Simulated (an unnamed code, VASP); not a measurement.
HgTe in VASP and in the unnamed code

File INCAR:

```
ALGO = Normal ; EDIFF = 1E-6
ENCUT = 520 ; GGA = PS
ISIF = 2 ; ISMEAR = 0
LASPH = True ; LCHARG = False
LREAL = False ; LWAVE = False
NBANDS = 16 ; NELM = 60
PREC = Accurate ; SIGMA = 0.15
```

File KPOINTS:

```
k-points
0
Gamma
  14 14 14
```

POSCAR

```
HgTe
1.0
    0.4044572852      3.4378869243      3.4378869243
    3.4378869243      0.4044572852      3.4378869243
    3.4378869243      3.4378869243      0.4044572852
Hg Te
1 1
Direct
    0.0000000000      0.0000000000      0.0000000000
    0.7500000000      0.7500000000      0.7500000000
```

Input for the unnamed code:

```yaml
crystal:
  lattice:
    - [0.4044572852, 3.4378869243, 3.4378869243]
    - [3.4378869243, 0.4044572852, 3.4378869243]
    - [3.4378869243, 3.4378869243, 0.4044572852]
  atoms:
    - { symbol: Hg, position: [0.0, 0.0, 0.0] }
    - { symbol: Te, position: [0.75, 0.75, 0.75] }
basis:
  ecutwfc: 420
kpoints:
  mp_grid: { grid: [14, 14, 14] }
hamiltonian:
  xc: pbesol
scf:
  occupations: { method: gaussian, width: 0.15 }
output:
  forces: true
  stress: true
  eigenvalues: true
  write_density: true
  write_potential: true
  elf: true
  volumetric_format: npy
```

Alike in both runs: task single point; functional PBEsol; k mesh 14 × 14 × 14; occupations gaussian, width 0.15 eV; no spin polarisation.

```csv
,VASP,unnamed code
version,VASP 6.6.1,unnamed code
potentials or method,"VASP PAW PBE potentials, release 64 (Hg, Te), cutoff 520 eV","scalar-relativistic, plane waves, PAW"
valence electrons in the cell,18,36
```

|  | VASP | unnamed code | unnamed code less VASP |
| --- | --- | --- | --- |
| gap on the k mesh at the Fermi level (eV) | none | none | - |
| pressure (GPa) | 4.1 | 3.9 | -0.16 |
| traceless stress, the component that is largest in VASP (GPa) | -3.99 | -3.94 | +0.053 |
| rms of the force components (eV/Å) | 0.406 | 0.391 | -0.0142 |

VASP's potentials were made for PBE, not for PBEsol. Atom by atom the forces differ by 0.014 eV/Å (rms over components). A gap of «none» marks a metal or a gap that the smearing closes. VASP's potentials hold 18 valence electrons a cell and the unnamed code's 36, so a difference there can come from the potentials and not from the codes.

Neither program's run includes spin-orbit coupling.

Time and hardware:

- unnamed code: 40 s of wall time on 1 thread of an Intel Xeon at 2.7 GHz, started by `dft run input.yaml --threads 1 --pin off --max-ram 2560MiB --backend cpu --events-out ev --progress --plain --runs-dir out`.

Each run was timed once on a shared host, so it is rough. A time includes anything else that the run computed. The unnamed code was a development build.
